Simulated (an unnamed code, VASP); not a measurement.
## One calculation of RuBrF, two programs

INCAR

```
ALGO = Normal
DIPOL = 0.5 0.5 0.307
EDIFF = 1E-7
ENCUT = 520
GGA = CA
IDIPOL = 3
ISIF = 2
ISMEAR = 0
LASPH = True
LCHARG = True
LDIPOL = True
LELF = True
LREAL = False
LVACPOTAV = True
LVHAR = True
LWAVE = False
NBANDS = 21
NELM = 60
PREC = Accurate
SIGMA = 0.01
```

Contents of KPOINTS:

```
k-points
0
Gamma
  12 12 1
```

Contents of POSCAR:

```
RuBrF
1.0
    3.5455365902      0.0000000000      0.0000000000
   -1.7727682951      3.0705247572      0.0000000000
    0.0000000000      0.0000000000     29.3088474904
Ru F Br
1 1 1
Direct
    0.0000000000      0.0000000000      0.3100824684
    0.3333333333      0.6666666667      0.3436555290
    0.6666666667      0.3333333333      0.2674855345
```

Input for the unnamed code:

```yaml
crystal:
  lattice:
    - [3.5455365902, 0.0, 0.0]
    - [-1.7727682951, 3.0705247572, 0.0]
    - [0.0, 0.0, 29.3088474904]
  atoms:
    - { symbol: Ru, position: [0.0, 0.0, 0.3100824684] }
    - { symbol: F, position: [0.3333333333, 0.6666666667, 0.343655529] }
    - { symbol: Br, position: [0.6666666667, 0.3333333333, 0.2674855345] }
  periodic: [true, true, false]
kpoints:
  mp_grid: { grid: [12, 12, 1] }
  band_path:
    path:
      - [0.0, 0.0, 0.0]
      - [0.5, 0.0, 0.0]
      - [0.3333333333, 0.3333333333, 0.0]
      - [0.2666666667, 0.2666666667, 0.0]
    npoints: 1
hamiltonian:
  xc: lda
scf:
  occupations: { method: fixed }
  n_extra_bands: 4
output:
  forces: true
  stress: true
  eigenvalues: true
  write_density: true
  write_potential: true
  elf: true
  volumetric_format: npy
```

Alike in both runs: task single point; functional LDA; k mesh 12 × 12 × 1; no spin polarisation.

|  | VASP | unnamed code |
| --- | --- | --- |
| version | VASP 6.6.1 | unnamed code |
| potentials or method | VASP PAW LDA potentials, release 64 (Ru_pv, F, Br) | plane waves, PAW |
| plane-wave cutoff (eV) | 520 | 420 |
| occupations | gaussian, width 0.01 eV | fixed |
| valence electrons in the cell | 28 | 30 |

```csv
,VASP,unnamed code,unnamed code less VASP
gap on the k mesh at the Fermi level (eV),1.03,1.04,+0.009
rms of the force components (eV/Å),0.463,0.484,+0.0208
```

LDA's correlation is that of Perdew and Zunger in VASP and of Perdew and Wang (1992) in the unnamed code. Atom by atom the forces differ by 0.021 eV/Å (rms over components). VASP's potentials hold 28 valence electrons a cell and the unnamed code's 30, so a difference there can come from the potentials and not from the codes. The unnamed code's warnings: xc potential rough in thin density.

Run times:

- unnamed code: 2.9 s of wall time on 4 threads of an Intel Xeon 6975P-C (Granite Rapids), started by `dft run input.yaml --threads 4 --pin off --max-ram 5529MiB --backend cpu --events-out ev --progress --plain --runs-dir out`.

Each time is that of a single run on a shared host, so it is rough. A time includes anything else that the run computed. The unnamed code was a development build.
